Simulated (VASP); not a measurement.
SnH, 2 atoms in the cell. It takes space group F-43m (No. 216, cubic). Conventional cell: a = 5.480 Å, b = 5.480 Å, c = 5.480 Å, α = 90.00°, β = 90.00°, γ = 90.00°. Sn (site symmetry -43m) has 4 H at 2.37 Å within 3.1 Å. Within 3.1 Å of H (site symmetry -43m) lie 4 Sn at 2.37 Å. The cell was generated, and may not be a known phase.

| Item | Value |
| --- | --- |
| Program | VASP 6.6.1 |
| Task | single point |
| Functional | PBE |
| Potentials or basis | VASP PAW PBE potentials, release 64 (Sn_d, H) |
| Cutoff | 520 eV |
| k mesh | 6 × 6 × 6 |
| Occupations | gaussian, width 0.1 eV |
| Spin | no spin polarisation |
| Dipole correction | no |
| Further INCAR settings | ALGO = Normal; EDIFF = 1e-06; NBANDS = 14 |

Potentials or basis: VASP PAW PBE potentials, release 64 (Sn_d, H).

Command:

```bash
$ cat potpaw_PBE.64/Sn_d/POTCAR potpaw_PBE.64/H/POTCAR > POTCAR
$ mpirun -np 1 vasp_std > vasp.out
```

Hardware: 1 thread of Intel(R) Xeon(R) Processor (Emerald Rapids), with other jobs on the host.

Question: How long does it take, and how much memory?

Answer: Wall time 10 s on 1 thread of Intel(R) Xeon(R) Processor (Emerald Rapids), on a shared host, peak memory 0.17 GiB. Counts: scf iterations 11, k points 16.
